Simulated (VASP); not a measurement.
Here is a VASP 6.6.1 calculation.

INCAR

```
PREC = Accurate ; ENCUT = 400
EDIFF = 1E-6 ; ISMEAR = 0
SIGMA = 0.04 ; LREAL = F
LASPH = T ; NELM = 120
ALGO = Normal ; ISIF = 2
LWAVE = F ; LCHARG = T
LDIPOL = T ; IDIPOL = 3
DIPOL = 0.5 0.5 0.326 ; GGA = PS
IVDW = 13 ; LELF = T
LVHAR = T ; LVACPOTAV = T
NBANDS = 27 ; GGA_COMPAT = F
NELMDL = -8
```

KPOINTS

```
regular mesh
0
Gamma
  12 12 1
```

The input POSCAR:

```
InSe
1.0
    3.9798158917      0.0000000000      0.0000000000
   -1.9899079459      3.4466216645      0.0000000000
    0.0000000000      0.0000000000     30.3100000000
Se In
2 2
Direct
    0.6666666667      0.3333333333      0.2385178957
    0.6666666667      0.3333333333      0.4144646599
    0.3333333333      0.6666666667      0.2809528950
    0.3333333333      0.6666666667      0.3720239006
```

Potentials or basis: VASP PAW PBE potentials, release 64 (Se, In_d).

The run is started by

```sh
$ cat potpaw_PBE.64/Se/POTCAR potpaw_PBE.64/In_d/POTCAR > POTCAR
$ mpirun -np 1 vasp_std > vasp.out
```

**Question.** What does it give for the dispersion energy per atom?

**Answer.** -0.135 eV.

**Question.** What does it give for the largest force?

**Answer.** 0.020 eV/Å.

Forces in eV/Å, atoms in the order of the input:
```
Se   0.000  0.000 -0.020
Se   0.000  0.000  0.020
In   0.000  0.000  0.015
In   0.000  0.000 -0.015
```

Caveat: the PAW data sets were made with another functional, which shifts forces and pressure a little.

The PBEsol+D4 single point behind this (4 atoms in its input) took 5.1 min on one MPI rank of AMD EPYC 7R13. The host was shared with other jobs, which can slow a run.
